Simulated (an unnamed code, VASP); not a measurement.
# Two plane-wave programs on Li3Be2

INCAR

```
SYSTEM = Li3Be2
PREC = Accurate
ENCUT = 600
EDIFF = 1E-6
ISMEAR = 0
SIGMA = 0.1
LREAL = .FALSE.
LASPH = .TRUE.
NELM = 100
ALGO = Normal
ISIF = 3
LWAVE = .FALSE.
LCHARG = .FALSE.
GGA = PE
IBRION = 2
NSW = 100
EDIFFG = -0.01
```

File KPOINTS:

```
regular mesh
0
G
  8 8 8
  0 0 0
```

Contents of POSCAR:

```
Li3Be2
1.0
    0.0000000000      4.4654391921      4.4654391921
    4.4654391921      0.0000000000      4.4654391921
    4.4654391921      4.4654391921      0.0000000000
Li Be
6 4
Direct
    0.6250000000      0.6250000000      0.6250000000
    0.6250000000      0.6250000000      0.1250000000
    0.6250000000      0.1250000000      0.6250000000
    0.1250000000      0.6250000000      0.6250000000
    0.2500000000      0.2500000000      0.2500000000
    0.0000000000      0.0000000000      0.0000000000
    0.1250000000      0.1250000000      0.1250000000
    0.1250000000      0.1250000000      0.6250000000
    0.1250000000      0.6250000000      0.1250000000
    0.6250000000      0.1250000000      0.1250000000
```

Input for the unnamed code:

```yaml
crystal:
  lattice:
    - [0.0, 4.4654391921, 4.4654391921]
    - [4.4654391921, 0.0, 4.4654391921]
    - [4.4654391921, 4.4654391921, 0.0]
  atoms:
    - { symbol: Li, position: [0.625, 0.625, 0.625] }
    - { symbol: Li, position: [0.625, 0.625, 0.125] }
    - { symbol: Li, position: [0.625, 0.125, 0.625] }
    - { symbol: Li, position: [0.125, 0.625, 0.625] }
    - { symbol: Li, position: [0.25, 0.25, 0.25] }
    - { symbol: Li, position: [0.0, 0.0, 0.0] }
    - { symbol: Be, position: [0.125, 0.125, 0.125] }
    - { symbol: Be, position: [0.125, 0.125, 0.625] }
    - { symbol: Be, position: [0.125, 0.625, 0.125] }
    - { symbol: Be, position: [0.625, 0.125, 0.125] }
basis:
  ecutwfc: 420
kpoints:
  mp_grid: { grid: [8, 8, 8] }
hamiltonian:
  xc: pbe
scf:
  occupations: { method: gaussian, width: 0.1 }
output:
  forces: true
  stress: true
  eigenvalues: true
relax:
  adjacent_minimum: "off"
  f_tol: 0.01
  max_steps: 80
  cell: { stress_tol: 0.05 }
```

Alike in both runs: task relaxation of cell and atoms; functional PBE; k mesh 8 × 8 × 8; occupations gaussian, width 0.1 eV; no spin polarisation.

```csv
,VASP,unnamed code
version,VASP 6.6.1,unnamed code
potentials or method,"VASP PAW PBE potentials, release 64 (Li_sv, Be)","scalar-relativistic, plane waves, PAW"
plane-wave cutoff (eV),600,420
valence electrons in the cell,26,26
```

VASP gave:

| Property | Result |
| --- | --- |
| gap on the k mesh at the Fermi level, each at its own relaxed structure (eV) | none |
| relaxed volume (Å³/atom) | 18.04 |
| relaxed length of the cell vector where the two differ most in proportion (Å) | 6.343 |

Problem. What did the unnamed code give for the same quantities?

Solution. gap on the k mesh at the Fermi level, each at its own relaxed structure (eV): none; relaxed volume (Å³/atom): 18.19; relaxed length of the cell vector where the two differ most in proportion (Å): 6.359.

A gap of «none» marks a metal or a gap that the smearing closes.

Noted on VASP's run: the cutoff is under 1.25 times that of the potentials, so the pressure is a little rough.

Cost of the runs:

|  | unnamed code | VASP |
| --- | --- | --- |
| wall time | 31 s | not given |
| run on | 1 thread | 1 core |
| processor | Arm Neoverse V1 | AMD EPYC 9R45 (Zen 5) |
| launch command | `dft run input.yaml --threads 1 --pin off --max-ram 2048MiB --backend cpu --events-out ev --progress --plain --runs-dir out` | `mpirun -np 1 vasp_std > vasp.out` |

Each run was timed once on a shared host, so it is rough. The unnamed code's time covers its whole relaxation, of 4 steps. The unnamed code was a development build. These times show the scale of the cost.
